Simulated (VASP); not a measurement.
# ReAu (Fd-3m) in VASP: further runs

Runs on ReAu. Level: PBE. Tasks: single point, relaxation of cell and atoms.

Program: VASP 6.6.1. These are calculated values, not measurements. Logs are shortened: lines on timing, memory, paths and dates and some standing lists are left out, and cuts for length are marked.

**1. The cell of the first run**

The structure is cubic, space group Fd-3m (No. 227). The conventional cell has a = 6.410 Å, b = 6.410 Å, c = 6.410 Å, α = 90.00°, β = 90.00°, γ = 90.00°. Re (site symmetry -43m) has 4 Re at 2.78 Å and 10 Au at 2.78 to 3.20 Å within 3.7 Å. Within 3.7 Å of Au (site symmetry -43m) lie 10 Re at 2.78 to 3.20 Å and 4 Au at 2.78 Å.

**2. Single point, PBE**

Contents of INCAR:

```
PREC = Accurate
ENCUT = 600
EDIFF = 1E-6
ISMEAR = 0
SIGMA = 0.1
LREAL = F
LASPH = T
NELM = 120
ALGO = Normal
ISIF = 2
LWAVE = F
LCHARG = T
GGA = PE
LELF = T
LVHAR = T
NBANDS = 26
GGA_COMPAT = F
```

Contents of KPOINTS:

```
regular mesh
0
Gamma
  4 4 4
```

Contents of POSCAR:

```
ReAu
1.0
    0.0000000000      3.2047756371      3.2047756371
    3.2047756371      0.0000000000      3.2047756371
    3.2047756371      3.2047756371      0.0000000000
Re Au
2 2
Direct
    0.5000000000      0.5000000000      0.5000000000
    0.7500000000      0.7500000000      0.7500000000
    0.0000000000      0.0000000000      0.0000000000
    0.2500000000      0.2500000000      0.2500000000
```

Potentials or basis: VASP PAW PBE potentials, release 64 (Re, Au).

Command:

```
cat potpaw_PBE.64/Re/POTCAR potpaw_PBE.64/Au/POTCAR > POTCAR
mpirun -np 1 vasp_std > vasp.out
```

OUTCAR:

```text
PREC = Accurate
   ENCUT = 600
   EDIFF = 1E-6
   ISMEAR = 0
   LREAL = F
   LASPH = T
   NELM = 120
   ISIF = 2
   GGA = PE

 ion  position               nearest neighbor table
   1  0.500  0.500  0.500-   2 2.78   4 2.78   4 2.78   4 2.78   4 2.78   2 2.78   2 2.78   2 2.78
                             3 3.20   3 3.20   3 3.20   3 3.20   3 3.20   3 3.20
   2  0.750  0.750  0.750-   1 2.78   3 2.78   1 2.78   1 2.78   1 2.78   3 2.78   3 2.78   3 2.78
                             4 3.20   4 3.20   4 3.20   4 3.20   4 3.20   4 3.20
   3  0.000  0.000  0.000-   2 2.78   4 2.78   2 2.78   2 2.78   2 2.78   4 2.78   4 2.78   4 2.78
                             1 3.20   1 3.20   1 3.20   1 3.20   1 3.20   1 3.20
   4  0.250  0.250  0.250-   1 2.78   3 2.78   3 2.78   3 2.78   3 2.78   1 2.78   1 2.78   1 2.78
                             2 3.20   2 3.20   2 3.20   2 3.20   2 3.20   2 3.20

  LATTYP: Found a face centered cubic cell.
 ALAT       =     6.4095512742

  Lattice vectors:

 A1 = (   0.0000000000,   3.2047756371,   3.2047756371)
 A2 = (   3.2047756371,   0.0000000000,   3.2047756371)
 A3 = (   3.2047756371,   3.2047756371,   0.0000000000)

Analysis of symmetry for initial positions (statically):
=====================================================================
 Subroutine PRICEL returns:
 Original cell was already a primitive cell.

 Routine SETGRP: Setting up the symmetry group for a
 face centered cubic supercell.

 Subroutine GETGRP returns: Found 48 space group operations
 (whereof 24 operations were pure point group operations)
 out of a pool of 48 trial point group operations.

The static configuration has the point symmetry T_d .
 The point group associated with its full space group is O_h .

Analysis of symmetry for dynamics (positions and initial velocities):
=====================================================================
 Subroutine PRICEL returns:
 Original cell was already a primitive cell.

 Routine SETGRP: Setting up the symmetry group for a
 face centered cubic supercell.

 Subroutine GETGRP returns: Found 48 space group operations
 (whereof 24 operations were pure point group operations)
 out of a pool of 48 trial point group operations.

The dynamic configuration has the point symmetry T_d .
 The point group associated with its full space group is O_h .

 Subroutine INISYM returns: Found 48 space group operations
 (whereof 24 operations are pure point group operations),
 and found     1 'primitive' translations

----------------------------------------------------------------------------------------

                                     Primitive cell

  volume of cell :      65.8299

  direct lattice vectors                    reciprocal lattice vectors
     0.000000000  3.204775637  3.204775637    -0.156017162  0.156017162  0.156017162
     3.204775637  0.000000000  3.204775637     0.156017162 -0.156017162  0.156017162
     3.204775637  3.204775637  0.000000000     0.156017162  0.156017162 -0.156017162

  length of vectors
     4.532237170  4.532237170  4.532237170     0.270229652  0.270229652  0.270229652

  position of ions in fractional coordinates (direct lattice)
     0.500000000  0.500000000  0.500000000
     0.750000000  0.750000000  0.750000000
     0.000000000  0.000000000  0.000000000
     0.250000000  0.250000000  0.250000000

  ion indices of the primitive-cell ions
   primitive index   ion index
                 1           1
                 2           2
                 3           3
                 4           4

----------------------------------------------------------------------------------------

 KPOINTS: regular mesh

Automatic generation of k-mesh.
 Grid dimensions read from file:
 generate k-points for:    4    4    4

 Generating k-lattice:

  Cartesian coordinates                     Fractional coordinates (reciprocal lattice)
    -0.039004291  0.039004291  0.039004291     0.250000000  0.000000000  0.000000000
     0.039004291 -0.039004291  0.039004291     0.000000000  0.250000000  0.000000000
     0.039004291  0.039004291 -0.039004291     0.000000000  0.000000000  0.250000000

  Length of vectors
     0.067557413  0.067557413  0.067557413

  Shift w.r.t. Gamma in fractional coordinates (k-lattice)
     0.000000000  0.000000000  0.000000000

 Subroutine IBZKPT returns following result:
 ===========================================

 Found      8 irreducible k-points:

 Following reciprocal coordinates:
            Coordinates               Weight
  0.000000  0.000000  0.000000      1.000000
  0.250000  0.000000  0.000000      8.000000
  0.500000  0.000000  0.000000      4.000000
  0.250000  0.250000  0.000000      6.000000
  0.500000  0.250000  0.000000     24.000000
 -0.250000  0.250000  0.000000     12.000000
  0.500000  0.500000  0.000000      3.000000
 -0.250000  0.500000  0.250000      6.000000
   k-points           NKPTS =      8   k-points in BZ     NKDIM =      8   number of bands    NBANDS=     26
   number of dos      NEDOS =    301   number of ions     NIONS =      4
   total plane-waves  NPLWV =  46656
   dimension x,y,z NGX =    36 NGY =   36 NGZ =   36
   dimension x,y,z NGXF=    72 NGYF=   72 NGZF=   72
   ions per type =               2   2
   NGX,Y,Z   is equivalent  to a cutoff of  13.21, 13.21, 13.21 a.u.
   NGXF,Y,Z  is equivalent  to a cutoff of  26.41, 26.41, 26.41 a.u.
 SYSTEM =  unknown system
   PREC   = accura    normal or accurate (medium, high low for compatibility)
   ISTART =      0    job   : 0-new  1-cont  2-samecut
   ICHARG =      2    charge: 1-file 2-atom 10-const
   ISPIN  =      1    spin polarized calculation?
   LNONCOLLINEAR =      F non collinear calculations
   LSORBIT =      F    spin-orbit coupling
   LASPH  =      T    aspherical Exc in radial PAW
   ENCUT  =  600.0 eV  44.10 Ry    6.64 a.u.   9.05  9.05  9.05*2*pi/ulx,y,z
   NELM   =    120;   NELMIN=  2; NELMDL= -5     # of ELM steps
   EDIFF  = 0.1E-05   stopping-criterion for ELM
   LREAL  =      F    real-space projection
   EDIFFG = 0.1E-04   stopping-criterion for IOM
   NSW    =      0    number of steps for IOM
   IBRION =     -1    ionic relax: 0-MD 1-quasi-New 2-CG
   NFREE  =      0    steps in history (QN), initial steepest desc. (CG)
   ISIF   =      2    stress and relaxation
   ISYM   =      2    0-nonsym 1-usesym 2-fastsym
   POTIM  = 0.5000    time-step for ionic-motion
   TEBEG  =    0.0;   TEEND  =   0.0 temperature during run
   PSTRESS=    0.0 pullay stress
   NELECT =      36.0000    total number of electrons
   NUPDOWN=      -1.0000    fix difference up-down
   EMIN   =  10.00;   EMAX   =-10.00  energy-range for DOS
   EFERMI =   0.00;   METHOD = LEGACY
   ISMEAR =     0;   SIGMA  =   0.10  broadening in eV -4-tet -1-fermi 0-gaus
   EFERMI_NEDOS =   21; number of points for ismear=-14 and -15
   IALGO  =     38    algorithm
   IMIX   =      4    mixing-type and parameters
     AMIX     =   0.40;   BMIX     =  1.00
     AMIX_MAG =   1.60;   BMIX_MAG =  1.00
  volume/ion in A,a.u.               =      16.46       111.06
  Fermi-wavevector in a.u.,A,eV,Ry     =   1.338756  2.529882 24.385275  1.792267
  Thomas-Fermi vector in A             =   2.467201
   LORBIT       =      0    0 simple, 1 ext, 2 COOP (PROOUT), +10 PAW based schemes
   GGA     = PE    functional components
   LHFCALC =     F    Hartree Fock is set to
   AEXX    =    0.0000 exact exchange contribution
   IVDW    =     0    specifies the selected vdW correction
   LEPSILON=     F    determine dielectric tensor
   LRPA    =     F    only Hartree local field effects (RPA)
 non-spin polarized calculation
 Gauss-broadening in eV      SIGMA  =   0.10
  energy-cutoff  :      600.00
  volume of cell :       65.83
 maximum number of plane-waves:      2209
   NGX = 19   NGY = 19   NGZ = 19

 number of electron      36.0000002 magnetization

 Free energy of the ion-electron system (eV)
  ---------------------------------------------------
  ext. energy  EPLUGINS =         0.00000000
  ---------------------------------------------------
  free energy    TOTEN  =       -28.21822961 eV

  energy without entropy =      -28.16102958  energy(sigma->0) =      -28.18962960

 E-fermi :   8.7969     XC(G=0): -13.0351

 val. band max:        8.7423991108   @ k =   0.5000   0.2500   0.0000
 cond. band min:       8.8028480058   @ k =  -0.2500   0.2500   0.0000
 fundamental gap:      0.0604488950
 Fermi energy:         8.7969108635

 k-point     1 :       0.0000    0.0000    0.0000
  band No.  band energies     occupation
      1      -1.3933      2.00000
      2       1.7813      2.00000
      3       1.7813      2.00000
      4       3.0009      2.00000
      5       3.0009      2.00000
      6       3.0009      2.00000
[... 18 lines left out ...]
     25      15.3270      0.00000
     26      15.3270      0.00000

 k-point     2 :       0.2500    0.0000    0.0000
  band No.  band energies     occupation
      1      -0.4923      2.00000
      2       2.2310      2.00000
      3       2.2310      2.00000
      4       2.4532      2.00000
      5       2.8375      2.00000
      6       2.8375      2.00000
[... 18 lines left out ...]
     25      15.8489      0.00000
     26      16.1674      0.00000

 k-point     3 :       0.5000    0.0000    0.0000
  band No.  band energies     occupation
      1       1.3521      2.00000
      2       2.0263      2.00000
      3       2.6482      2.00000
      4       2.7663      2.00000
      5       2.7663      2.00000
      6       2.8725      2.00000
[... 18 lines left out ...]
     25      15.6995      0.00000
     26      15.7707      0.00000

 k-point     4 :       0.2500    0.2500    0.0000
  band No.  band energies     occupation
      1      -0.1882      2.00000
      2       2.1071      2.00000
      3       2.3158      2.00000
      4       2.3537      2.00000
      5       2.5863      2.00000
      6       2.7227      2.00000
[... 18 lines left out ...]
     25      14.0660      0.00000
     26      14.3614      0.00000

 k-point     5 :       0.5000    0.2500    0.0000
  band No.  band energies     occupation
      1       1.3216      2.00000
      2       1.6944      2.00000
      3       1.9977      2.00000
      4       2.6699      2.00000
      5       2.6871      2.00000
      6       3.0261      2.00000
[... 18 lines left out ...]
     25      14.6211      0.00000
     26      17.5270      0.00000

 k-point     6 :      -0.2500    0.2500    0.0000
  band No.  band energies     occupation
      1       0.6583      2.00000
      2       2.2395      2.00000
      3       2.2790      2.00000
      4       2.3899      2.00000
      5       2.6753      2.00000
      6       3.1955      2.00000
[... 18 lines left out ...]
     25      14.4297      0.00000
     26      16.5766      0.00000

 k-point     7 :       0.5000    0.5000    0.0000
  band No.  band energies     occupation
      1       1.3744      2.00000
      2       1.3744      2.00000
      3       2.3446      2.00000
      4       2.3446      2.00000
      5       2.6821      2.00000
      6       2.6821      2.00000
[... 18 lines left out ...]
     25      15.0595      0.00000
     26      15.0595      0.00000

 k-point     8 :      -0.2500    0.5000    0.2500
  band No.  band energies     occupation
      1       1.8257      2.00000
      2       1.8257      2.00000
      3       1.8887      2.00000
      4       1.8887      2.00000
      5       3.1056      2.00000
      6       3.1056      2.00000
[... 18 lines left out ...]
     25      17.4216      0.00000
     26      17.4269      0.00000

------------------------ aborting loop because EDIFF is reached ----------------------------------------

  FORCE on cell =-STRESS in cart. coord.  units (eV):
  Direction    XX          YY          ZZ          XY          YZ          ZX
  --------------------------------------------------------------------------------------
  -------------------------------------------------------------------------------------
  Total       -0.2085345     -0.2085345     -0.2085345      0.0000000     -0.0000000      0.0000000
  in kB       -5.0753449     -5.0753449     -5.0753449      0.0000000     -0.0000000      0.0000000
  external PRESSURE =      -5.0753449 kB  Pullay stress =       0.0000000 kB

 VOLUME and BASIS-vectors are now :
 -----------------------------------------------------------------------------
  energy-cutoff  :      600.00
  volume of cell :       65.83
      direct lattice vectors                 reciprocal lattice vectors
     0.000000000  3.204775637  3.204775637    -0.156017162  0.156017162  0.156017162
     3.204775637  0.000000000  3.204775637     0.156017162 -0.156017162  0.156017162
     3.204775637  3.204775637  0.000000000     0.156017162  0.156017162 -0.156017162

 POSITION                                       TOTAL-FORCE (eV/Angst)
 -----------------------------------------------------------------------------------
      3.20478      3.20478      3.20478        -0.000000     -0.000000     -0.000000
      4.80716      4.80716      4.80716         0.000000      0.000000      0.000000
      0.00000      0.00000      0.00000         0.000000     -0.000000      0.000000
      1.60239      1.60239      1.60239         0.000000      0.000000     -0.000000
 -----------------------------------------------------------------------------------
    total drift:                                0.000000      0.000000      0.000000

  FREE ENERGIE OF THE ION-ELECTRON SYSTEM (eV)
  ---------------------------------------------------
  free  energy   TOTEN  =       -28.2182296145 eV

  energy  without entropy=      -28.1610295848  energy(sigma->0) =      -28.18962960
```

It took 32 s on 1 thread of Intel Xeon 8481C, shared host; peak memory 0.2 GiB.

Results:

| Property | Result |
| --- | --- |
| Free energy | -28.2182 eV |
| Pressure | -0.5 GPa |
| Band gap on the k mesh | zero (bands 18 and 19 overlap by 1.16 eV) |

Levels at points of the mesh, in eV from the Fermi level:
| k point | band 13 | band 14 | band 15 | band 16 | band 17 | band 18 | band 19 | band 20 | band 21 | band 22 |
| --- | --- | --- | --- | --- | --- | --- | --- | --- | --- | --- |
| (0.00, 0.00, 0.00) | -2.87 | -2.87 | -0.62 | -0.62 | 0.61 | 0.61 | 0.61 | 1.34 | 1.34 | 3.64 |
| (0.50, 0.00, 0.00) | -2.47 | -2.47 | -1.70 | -1.70 | -1.21 | 0.42 | 0.42 | 0.96 | 0.96 | 1.47 |
| (0.50, 0.50, 0.00) | -2.35 | -2.35 | -1.41 | -1.41 | -0.54 | -0.54 | -0.22 | -0.22 | 1.09 | 1.09 |

Caveat: the k points lie up to 0.42 Å⁻¹ apart, too coarse for converged energies and pressures of a metal; spin-orbit coupling is left out, which moves the levels of the heavy elements.

**3. Relaxation of cell and atoms, PBE**

This run uses another cell than the first one, of 17.62 Å³/atom.

Contents of INCAR:

```
ALGO = Normal
EDIFF = 1E-7
EDIFFG = -0.04
ENCUT = 600
GGA = PE
GGA_COMPAT = F
IBRION = 2
ISIF = 3
ISMEAR = 0
LASPH = T
LCHARG = F
LREAL = F
LWAVE = F
NELM = 120
NELMIN = 4
NSW = 90
PREC = Accurate
SIGMA = 0.1
```

Contents of KPOINTS:

```
k-points
0
Gamma
  4 4 4
```

Contents of POSCAR:

```
ReAu
1.0
    0.0000000000      3.2782168563      3.2782168563
    3.2782168563      0.0000000000      3.2782168563
    3.2782168563      3.2782168563      0.0000000000
Re Au
2 2
Direct
    0.5000000000      0.5000000000      0.5000000000
    0.7500000000      0.7500000000      0.7500000000
    0.0000000000      0.0000000000      0.0000000000
    0.2500000000      0.2500000000      0.2500000000
```

Potentials or basis: VASP PAW PBE potentials, release 64 (Re, Au).

Command:

```
cat potpaw_PBE.64/Re/POTCAR potpaw_PBE.64/Au/POTCAR > POTCAR
mpirun -np 1 vasp_std > vasp.out
```

It took 9.3 min on 1 thread of Intel Xeon (Emerald Rapids), shared host; peak memory 0.26 GiB.

The run converged. Its results:

* Free energy: -28.2190 eV
* Relaxed volume: 16.44 Å³/atom
* Relaxed cell: a = 4.531 Å, b = 4.531 Å, c = 4.531 Å, α = 60.00°, β = 60.00°, γ = 60.00°
* Space group after relaxing (to 0.1 Å): Fd-3m (No. 227)
* Pressure after relaxing: -0.3 GPa
* Band gap on the k mesh: zero (bands 18 and 19 overlap by 1.17 eV)

Final structure:
```cif
data_structure
_symmetry_space_group_name_H-M 'P 1'
_symmetry_Int_Tables_number 1
_cell_length_a 4.5306
_cell_length_b 4.5306
_cell_length_c 4.5306
_cell_angle_alpha 60.000
_cell_angle_beta 60.000
_cell_angle_gamma 60.000
_cell_volume 65.76
loop_
_atom_site_label
_atom_site_type_symbol
_atom_site_fract_x
_atom_site_fract_y
_atom_site_fract_z
_atom_site_occupancy
Re1 Re 0.50000 0.50000 0.50000 1
Re2 Re 0.75000 0.75000 0.75000 1
Au1 Au 0.00000 0.00000 0.00000 1
Au2 Au 0.25000 0.25000 0.25000 1
```

Levels at points of the mesh, in eV from the Fermi level:
| k point | band 14 | band 15 | band 16 | band 17 | band 18 | band 19 | band 20 | band 21 |
| --- | --- | --- | --- | --- | --- | --- | --- | --- |
| (0.00, 0.00, 0.00) | -2.88 | -0.62 | -0.62 | 0.61 | 0.61 | 0.61 | 1.35 | 1.35 |
| (0.50, 0.00, 0.00) | -2.48 | -1.71 | -1.71 | -1.21 | 0.42 | 0.42 | 0.96 | 0.96 |
| (0.50, 0.50, 0.00) | -2.36 | -1.41 | -1.41 | -0.54 | -0.54 | -0.22 | -0.22 | 1.09 |

Caveat: the k points lie up to 0.42 Å⁻¹ apart in the final cell, too coarse for converged energies and pressures of a metal; spin-orbit coupling is left out, which moves the levels of the heavy elements.

[end of part 1 of 2]

The gap in the log of VASP goes by the Fermi energy; the results here count the filled bands.